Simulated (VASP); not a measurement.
Input of a VASP 6.6.1 run:

INCAR

```
SYSTEM = AlGa3N4
PREC = Accurate ; ENCUT = 520
EDIFF = 1E-6 ; ISMEAR = -1
SIGMA = 0.02 ; LREAL = .FALSE.
LASPH = .TRUE. ; NELM = 60
ALGO = Normal ; ISIF = 2
LWAVE = .FALSE. ; LCHARG = .FALSE.
GGA = PE ; NBANDS = 41
```

Contents of KPOINTS:

```
Automatic mesh
0
G
  8 8 8
  0 0 0
```

The input POSCAR:

```
AlGa3N4
1.0
   -2.2559146080      2.2559146080      4.5100138695
    2.2559146080     -2.2559146080      4.5100138695
    2.2559146080      2.2559146080     -4.5100138695
Al N Ga
1 4 3
Direct
    0.0000000000      0.0000000000      0.0000000000
    0.3655351693      0.3655351693      0.4867887447
    0.1212535753      0.6344648307      0.0000000000
    0.8787464247      0.8787464247      0.5132112553
    0.6344648307      0.1212535753      0.0000000000
    0.7500000000      0.2500000000      0.5000000000
    0.5000000000      0.5000000000      0.0000000000
    0.2500000000      0.7500000000      0.5000000000
```

Potentials or basis: VASP PAW PBE potentials, release 64 (Al, N, Ga_d).

Run with:

```bash
$ cat potpaw_PBE.64/Al/POTCAR potpaw_PBE.64/N/POTCAR potpaw_PBE.64/Ga_d/POTCAR > POTCAR
$ mpirun -np 1 vasp_std > vasp.out
```

**Question.** Predict the largest force.

**Answer.** 0.021 eV/Å.

**Question.** What does it give for the pressure?

**Answer.** 0.0 GPa.

**Question.** Estimate the band gap on the k mesh.

**Answer.** 2.14 eV.

Forces in eV/Å, atoms in the order of the input:
```
Al   0.000  0.000  0.000
N   -0.013 -0.013 -0.011
N    0.013 -0.013  0.011
N    0.013  0.013 -0.011
N   -0.013  0.013  0.011
Ga   0.000  0.000  0.000
Ga   0.000  0.000  0.000
Ga   0.000  0.000  0.000
```

A k mesh can miss the band edges.

Run time: the PBE single point behind this (8 atoms in its input) needed 9.2 min of wall time on one MPI rank of Intel Xeon Platinum 8488C (Sapphire Rapids). The host was shared with other jobs.
